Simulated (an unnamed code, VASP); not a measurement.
Two plane-wave programs on Tl

Contents of INCAR:

```
ALGO     = Fast           # electronic algorithm
DIPOL    = 0.5 0.5 0.639
EDIFF    = 1E-6           # SCF threshold, eV
ENCUT    = 520            # plane-wave cutoff, eV
GGA      = PS             # functional
IDIPOL   = 3            
ISIF     = 2              # what is computed and relaxed
ISMEAR   = 0              # smearing method
LASPH    = T              # aspherical terms in the spheres
LCHARG   = F              # write CHGCAR
LDIPOL   = T            
LREAL    = F              # projectors in reciprocal space
LWAVE    = F              # write WAVECAR
NBANDS   = 40             # bands
NELM     = 60             # most SCF steps
PREC     = Accurate       # precision mode
SIGMA    = 0.1            # smearing width, eV
```

KPOINTS

```
k-points
0
Gamma
  9 9 1
```

POSCAR

```
Tl
1.0
    3.8417168293      0.0000000000      0.0000000000
    0.0000000000      3.8417168293      0.0000000000
    0.0000000000      0.0000000000     30.2988978484
Tl
5
Direct
    0.5000000000      0.5000000000      0.5074920769
    0.0000000000      0.0000000000      0.5746796571
    0.5000000000      0.5000000000      0.6418139197
    0.0000000000      0.0000000000      0.7039495575
    0.5000000000      0.5000000000      0.7665984002
```

Input for the unnamed code:

```yaml
crystal:
  lattice:
    - [3.8417168293, 0.0, 0.0]
    - [0.0, 3.8417168293, 0.0]
    - [0.0, 0.0, 30.2988978484]
  atoms:
    - { symbol: Tl, position: [0.5, 0.5, 0.5074920769] }
    - { symbol: Tl, position: [0.0, 0.0, 0.5746796571] }
    - { symbol: Tl, position: [0.5, 0.5, 0.6418139197] }
    - { symbol: Tl, position: [0.0, 0.0, 0.7039495575] }
    - { symbol: Tl, position: [0.5, 0.5, 0.7665984002] }
basis:
  ecutwfc: 420
kpoints:
  mp_grid: { grid: [9, 9, 1] }
hamiltonian:
  xc: pbesol
scf:
  occupations: { method: gaussian, width: 0.1 }
output:
  forces: true
  stress: true
  eigenvalues: true
  write_density: true
  write_potential: true
  elf: true
  volumetric_format: npy
efield:
  axis: 3
  dipole_correction: true
  ramp_width: 0.04
```

Alike in both runs: task single point; functional PBEsol; k mesh 9 × 9 × 1; occupations gaussian, width 0.1 eV; no spin polarisation.

```csv
,VASP,unnamed code
version,VASP 6.6.1,unnamed code
potentials or method,"VASP PAW PBE potentials, release 64 (Tl_d)","scalar-relativistic, plane waves, PAW"
plane-wave cutoff (eV),520,420
valence electrons in the cell,65,65
```

|  | VASP | unnamed code | unnamed code less VASP |
| --- | --- | --- | --- |
| gap on the k mesh at the Fermi level (eV) | none | none | - |
| rms of the force components (eV/Å) | 0.116 | 0.116 | +0.0003 |

VASP's potentials were made for PBE, not for PBEsol. Atom by atom the forces differ by 0.001 eV/Å (rms over components). A gap of «none» marks a metal or a gap that the smearing closes. The unnamed code's warnings: xc potential rough in thin density.

Neither program's run includes spin-orbit coupling.

Run times:

|  | unnamed code | VASP |
| --- | --- | --- |
| wall time | 3.9 s | not given |
| run on | 4 threads | 1 core |
| processor | Intel Xeon 6975P-C (Granite Rapids) | AMD EPYC 7571 |
| launch command | `dft run input.yaml --threads 4 --pin off --max-ram 10240MiB --backend cpu --events-out ev --progress --plain --runs-dir out` | `mpirun -np 1 vasp_std > vasp.out` |

Each time is that of a single run on a shared host, so it is rough. A run may also have computed things that aren't shown. The unnamed code was a development build. These times show the scale of the cost.
